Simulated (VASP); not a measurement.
# La3Be4 (P-43m) in VASP: single point with PBE

Aim: the single point of La3Be4 with PBE.

All numbers are computed with VASP 6.6.1; they aren't measurements. Logs are shortened: lines on timing, memory, paths and dates and some standing lists are left out, and cuts for length are marked.

### Step 1. The cell of the first run

Symmetry: P-43m, No. 215, cubic system. Conventional cell: a = 5.500 Å, b = 5.500 Å, c = 5.500 Å, α = 90.00°, β = 90.00°, γ = 90.00°. Within 3.9 Å of La (site symmetry -42m) lie 4 Be at 2.95 Å and 8 La at 3.89 Å. Within 2.7 Å of Be (site symmetry 3m) lie 3 Be at 2.07 Å.

### Step 2. Single point, PBE

File POSCAR:

```
La3Be4
1.0
    5.4998802693      0.0000000000      0.0000000000
    0.0000000000      5.4998802693      0.0000000000
    0.0000000000      0.0000000000      5.4998802693
La Be
3 4
Direct
    0.0000000000      0.0000000000      0.5000000000
    0.5000000000      0.0000000000      0.0000000000
    0.0000000000      0.5000000000      0.0000000000
    0.6331660979      0.6331660979      0.6331660979
    0.3668339021      0.3668339021      0.6331660979
    0.3668339021      0.6331660979      0.3668339021
    0.6331660979      0.3668339021      0.3668339021
```

File INCAR.step1:

```
SYSTEM = La3Be4
PREC = Accurate
ENCUT = 520
EDIFF = 1E-6
ISMEAR = 0
SIGMA = 0.1
LREAL = .FALSE.
LASPH = .TRUE.
NELM = 100
ALGO = Normal
ISIF = 2
LWAVE = .FALSE.
LCHARG = .TRUE.
LMAXMIX = 6
GGA = PE
NBANDS = 30
```

File KPOINTS.step1:

```
Automatic mesh
0
G
  8 8 8
  0 0 0
```

File INCAR.step2:

```
SYSTEM = La3Be4
PREC = Accurate
ENCUT = 520
EDIFF = 1E-6
ISMEAR = -5
SIGMA = 0.1
LREAL = .FALSE.
LASPH = .TRUE.
NELM = 100
ALGO = Normal
ISIF = 2
LWAVE = .FALSE.
LCHARG = .FALSE.
LMAXMIX = 6
GGA = PE
LORBIT = 11
NBANDS = 30
NEDOS = 1001
ICHARG = 11
```

File KPOINTS.step2:

```
Automatic mesh
0
G
  12 12 12
  0 0 0
```

Potentials or basis: VASP PAW PBE potentials, release 64 (La, Be).

The run is started by

```bash
$ cat potpaw_PBE.64/La/POTCAR potpaw_PBE.64/Be/POTCAR > POTCAR
$ cp INCAR.step1 INCAR
$ cp KPOINTS.step1 KPOINTS
$ mpirun -np 1 vasp_std > vasp.out
$ cp INCAR.step2 INCAR
$ cp KPOINTS.step2 KPOINTS
$ mpirun -np 1 vasp_std > vasp.out
```

OUTCAR:

```text
SYSTEM = La3Be4
   PREC = Accurate
   ENCUT = 520
   EDIFF = 1E-6
   ISMEAR = -5
   LREAL = .FALSE.
   LASPH = .TRUE.
   NELM = 100
   ISIF = 2
   GGA = PE
   LORBIT = 11
   ICHARG = 11

 ion  position               nearest neighbor table
   1  0.000  0.000  0.500-   4 2.95   5 2.95   6 2.95   7 2.95
   2  0.500  0.000  0.000-   4 2.95   5 2.95   6 2.95   7 2.95
   3  0.000  0.500  0.000-   4 2.95   5 2.95   6 2.95   7 2.95
   4  0.633  0.633  0.633-   5 2.07   6 2.07   7 2.07   1 2.95   2 2.95   3 2.95
   5  0.367  0.367  0.633-   4 2.07   6 2.07   7 2.07   1 2.95   2 2.95   3 2.95
   6  0.367  0.633  0.367-   4 2.07   5 2.07   7 2.07   1 2.95   2 2.95   3 2.95
   7  0.633  0.367  0.367-   4 2.07   5 2.07   6 2.07   1 2.95   2 2.95   3 2.95

  LATTYP: Found a simple cubic cell.
 ALAT       =     5.4998802693

  Lattice vectors:

 A1 = (   5.4998802693,   0.0000000000,   0.0000000000)
 A2 = (   0.0000000000,   5.4998802693,   0.0000000000)
 A3 = (   0.0000000000,   0.0000000000,   5.4998802693)

Analysis of symmetry for initial positions (statically):
=====================================================================
 Subroutine PRICEL returns:
 Original cell was already a primitive cell.

 Routine SETGRP: Setting up the symmetry group for a
 simple cubic supercell.

 Subroutine GETGRP returns: Found 24 space group operations
 (whereof 24 operations were pure point group operations)
 out of a pool of 48 trial point group operations.

The static configuration has the point symmetry T_d .

Analysis of symmetry for dynamics (positions and initial velocities):
=====================================================================
 Subroutine PRICEL returns:
 Original cell was already a primitive cell.

 Routine SETGRP: Setting up the symmetry group for a
 simple cubic supercell.

 Subroutine GETGRP returns: Found 24 space group operations
 (whereof 24 operations were pure point group operations)
 out of a pool of 48 trial point group operations.

The dynamic configuration has the point symmetry T_d .

 Subroutine INISYM returns: Found 24 space group operations
 (whereof 24 operations are pure point group operations),
 and found     1 'primitive' translations

----------------------------------------------------------------------------------------

                                     Primitive cell

  volume of cell :     166.3641

[... 116 lines left out ...]
   EFERMI_NEDOS =   21; number of points for ismear=-14 and -15
   IALGO  =     38    algorithm
   IMIX   =      4    mixing-type and parameters
     AMIX     =   0.40;   BMIX     =  1.00
     AMIX_MAG =   1.60;   BMIX_MAG =  1.00
  volume/ion in A,a.u.               =      23.77       160.38
  Fermi-wavevector in a.u.,A,eV,Ry     =   1.026399  1.939613 14.333668  1.053495
  Thomas-Fermi vector in A             =   2.160290
   LORBIT       =     11    0 simple, 1 ext, 2 COOP (PROOUT), +10 PAW based schemes
   GGA     = PE    functional components
   LHFCALC =     F    Hartree Fock is set to
   AEXX    =    0.0000 exact exchange contribution
   IVDW    =     0    specifies the selected vdW correction
   LEPSILON=     F    determine dielectric tensor
   LRPA    =     F    only Hartree local field effects (RPA)
 non-spin polarized calculation
 Fermi weights with tetrahedron method with Bloechl corrections
  energy-cutoff  :      520.00
  volume of cell :      166.36
 maximum number of plane-waves:      4524
 NGX is ok and might be reduce to    42

 number of electron      41.0000003 magnetization

 Free energy of the ion-electron system (eV)
  ---------------------------------------------------
  ext. energy  EPLUGINS =         0.00000000
  ---------------------------------------------------
  free energy    TOTEN  =       -26.93632736 eV

  energy without entropy =      -26.93632736  energy(sigma->0) =      -26.93632736

 E-fermi :   6.0098     XC(G=0):  -9.2294

 val. band max:        5.9934311668   @ k =   0.3333   0.0833   0.0000
 cond. band min:       5.9946361797   @ k =   0.5000   0.2500   0.1667
 fundamental gap:      0.0012050129
 Fermi energy:         6.0098410206

 k-point     1 :       0.0000    0.0000    0.0000
  band No.  band energies     occupation
      1     -26.7935      2.00000
      2     -26.6677      2.00000
      3     -26.6677      2.00000
      4     -10.8228      2.00000
      5     -10.8228      2.00000
      6     -10.8228      2.00000
[... 781 lines left out ...]
     29       7.7867      0.00000
     30       7.8207      0.00000

 [... further k-points ...]

------------------------ aborting loop because EDIFF is reached ----------------------------------------

  FORCE on cell =-STRESS in cart. coord.  units (eV):
  Direction    XX          YY          ZZ          XY          YZ          ZX
  --------------------------------------------------------------------------------------
  -------------------------------------------------------------------------------------
  Total       -0.0037522     -0.0037522     -0.0037522      0.0000000      0.0000000      0.0000000
  in kB       -0.0361354     -0.0361354     -0.0361354      0.0000000      0.0000000      0.0000000
  external PRESSURE =      -0.0361354 kB  Pullay stress =       0.0000000 kB

 VOLUME and BASIS-vectors are now :
 -----------------------------------------------------------------------------
  energy-cutoff  :      520.00
  volume of cell :      166.36
      direct lattice vectors                 reciprocal lattice vectors
     5.499880269  0.000000000  0.000000000     0.181822140  0.000000000  0.000000000
     0.000000000  5.499880269  0.000000000     0.000000000  0.181822140  0.000000000
     0.000000000  0.000000000  5.499880269     0.000000000  0.000000000  0.181822140

 POSITION                                       TOTAL-FORCE (eV/Angst)
 -----------------------------------------------------------------------------------
      0.00000      0.00000      2.74994         0.000000      0.000000      0.000000
      2.74994      0.00000      0.00000         0.000000      0.000000     -0.000000
      0.00000      2.74994      0.00000         0.000000      0.000000      0.000000
      3.48234      3.48234      3.48234        -0.000633     -0.000633     -0.000633
      2.01754      2.01754      3.48234         0.000633      0.000633     -0.000633
      2.01754      3.48234      2.01754         0.000633     -0.000633      0.000633
      3.48234      2.01754      2.01754        -0.000633      0.000633      0.000633
 -----------------------------------------------------------------------------------
    total drift:                                0.000000      0.000000      0.000000

  FREE ENERGIE OF THE ION-ELECTRON SYSTEM (eV)
  ---------------------------------------------------
  free  energy   TOTEN  =       -26.9363273622 eV

  energy  without entropy=      -26.9363273622  energy(sigma->0) =      -26.93632736

 total charge

# of ion       s       p       d       f       tot
--------------------------------------------------
    1        2.051   5.595   0.789   0.091   8.525
    2        2.051   5.595   0.789   0.091   8.525
    3        2.051   5.595   0.789   0.091   8.525
    4        0.478   0.576   0.000   0.000   1.054
    5        0.478   0.576   0.000   0.000   1.054
    6        0.478   0.576   0.000   0.000   1.054
    7        0.478   0.576   0.000   0.000   1.054
--------------------------------------------------
tot          8.065  19.087   2.366   0.273  29.791
```

OUTCAR.step1:

```text
SYSTEM = La3Be4
   PREC = Accurate
   ENCUT = 520
   EDIFF = 1E-6
   ISMEAR = 0
   LREAL = .FALSE.
[... 1034 lines left out ...]
      2.01754      2.01754      3.48234        -0.008128     -0.008128      0.008128
      2.01754      3.48234      2.01754        -0.008128      0.008128     -0.008128
      3.48234      2.01754      2.01754         0.008128     -0.008128     -0.008128
 -----------------------------------------------------------------------------------
    total drift:                                0.000000      0.000000      0.000000

  FREE ENERGIE OF THE ION-ELECTRON SYSTEM (eV)
  ---------------------------------------------------
  free  energy   TOTEN  =       -26.9518533719 eV

  energy  without entropy=      -26.9309987154  energy(sigma->0) =      -26.94142604
```

OSZICAR.step1:

```text
N       E                     dE             d eps       ncg     rms          rms(c)
DAV:   1     0.474068777216E+03    0.47407E+03   -0.13938E+04  2100   0.167E+03
DAV:   2     0.637208760832E+02   -0.41035E+03   -0.40057E+03  3164   0.340E+02
DAV:   3    -0.193042029030E+02   -0.83025E+02   -0.81014E+02  3232   0.179E+02
DAV:   4    -0.275901025526E+02   -0.82859E+01   -0.81410E+01  4048   0.641E+01
DAV:   5    -0.286305889262E+02   -0.10405E+01   -0.10348E+01  4144   0.233E+01    0.625E+00
DAV:   6    -0.269622634391E+02    0.16683E+01   -0.11738E+01  3808   0.131E+01    0.309E+00
DAV:   7    -0.269653023537E+02   -0.30389E-02   -0.12491E+00  3984   0.805E+00    0.149E+00
DAV:   8    -0.269518563119E+02    0.13446E-01   -0.22318E-01  3952   0.319E+00    0.495E-01
DAV:   9    -0.269516192475E+02    0.23706E-03   -0.29109E-02  4072   0.108E+00    0.198E-01
DAV:  10    -0.269519150041E+02   -0.29576E-03   -0.46715E-03  4080   0.561E-01    0.672E-02
DAV:  11    -0.269518436339E+02    0.71370E-04   -0.48707E-04  4024   0.171E-01    0.234E-02
DAV:  12    -0.269518533237E+02   -0.96898E-05   -0.87102E-05  4000   0.666E-02    0.511E-03
DAV:  13    -0.269518534890E+02   -0.16526E-06   -0.13044E-05  3328   0.229E-02    0.249E-03
DAV:  14    -0.269518533719E+02    0.11711E-06   -0.97963E-07  2472   0.126E-02
   1 F= -.26951853E+02 E0= -.26941426E+02  d E =-.208547E-01
```

Wall time 14 min (1 thread of Intel Xeon Platinum 8488C (Sapphire Rapids), shared host); peak memory 0.52 GiB.

Results:

| Item | Value |
| --- | --- |
| Valence electrons inside the program's atomic spheres | La 8.53; Be 1.05 |

Caveat: spin-orbit coupling is left out, which moves the levels of the heavy elements.
